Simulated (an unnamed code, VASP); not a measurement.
## W in VASP and in the unnamed code

File INCAR:

```
ALGO = Fast
EDIFF = 1E-6
ENCUT = 520
ISIF = 2
ISMEAR = 0
LASPH = T
LCHARG = F
LREAL = F
LWAVE = F
NBANDS = 13
NELM = 80
PREC = Accurate
SIGMA = 0.15
```

File KPOINTS:

```
k-points
0
Gamma
  22 22 22
```

The input POSCAR:

```
W
1.0
    0.0000000000      2.1457677172      1.8387083569
    2.1457677172      0.0000000000      1.8387083569
    2.1457677172      2.1457677172      0.0000000000
W
1
Direct
    0.0000000000      0.0000000000      0.0000000000
```

Input for the unnamed code:

```yaml
crystal:
  lattice:
    - [0.0, 2.1457677172, 1.8387083569]
    - [2.1457677172, 0.0, 1.8387083569]
    - [2.1457677172, 2.1457677172, 0.0]
  atoms:
    - { symbol: W, position: [0.0, 0.0, 0.0] }
basis:
  ecutwfc: 420
kpoints:
  mp_grid: { grid: [22, 22, 22] }
hamiltonian:
  xc: lda
  pseudopotentials: { kind: paw, paw: { folder: soft_1 } }
scf:
  occupations: { method: gaussian, width: 0.15 }
output:
  forces: true
  stress: true
  eigenvalues: true
```

Alike in both runs: task single point; functional LDA; k mesh 22 × 22 × 22; occupations gaussian, width 0.15 eV; no spin polarisation.

|  | VASP | unnamed code |
| --- | --- | --- |
| version | VASP 6.6.1 | unnamed code |
| potentials or method | VASP PAW LDA potentials, release 64 (W_sv) | scalar-relativistic, plane waves, PAW |
| plane-wave cutoff (eV) | 520 | 420 |
| valence electrons in the cell | 14 | 14 |

VASP gave:

```
gap on the k mesh at the Fermi level (eV)                     : none
pressure (GPa)                                                : -21.0
traceless stress, the component that is largest in VASP (GPa) : -17.98
```

Which values does the unnamed code return?

gap on the k mesh at the Fermi level (eV): none; pressure (GPa): -22.3; traceless stress, the component that is largest in VASP (GPa): -17.93.

The unnamed code warns that its potentials were made for another functional, while VASP's fit it. LDA's correlation is that of Perdew and Zunger in VASP and of Perdew and Wang (1992) in the unnamed code. A gap of «none» marks a metal or a gap that the smearing closes.

Neither program's run includes spin-orbit coupling.

Time and hardware:

- unnamed code: 3 s of wall time on 1 thread of an AMD EPYC 9R45 (Zen 5), started by `dft run input.yaml --threads 1 --pin off --max-ram 2048MiB --backend cpu --events-out ev --progress --plain --runs-dir out`.

Each time is that of a single run on a shared host, so it is rough. A run may also have computed things that aren't shown. The unnamed code was a development build. These times show the scale of the cost.
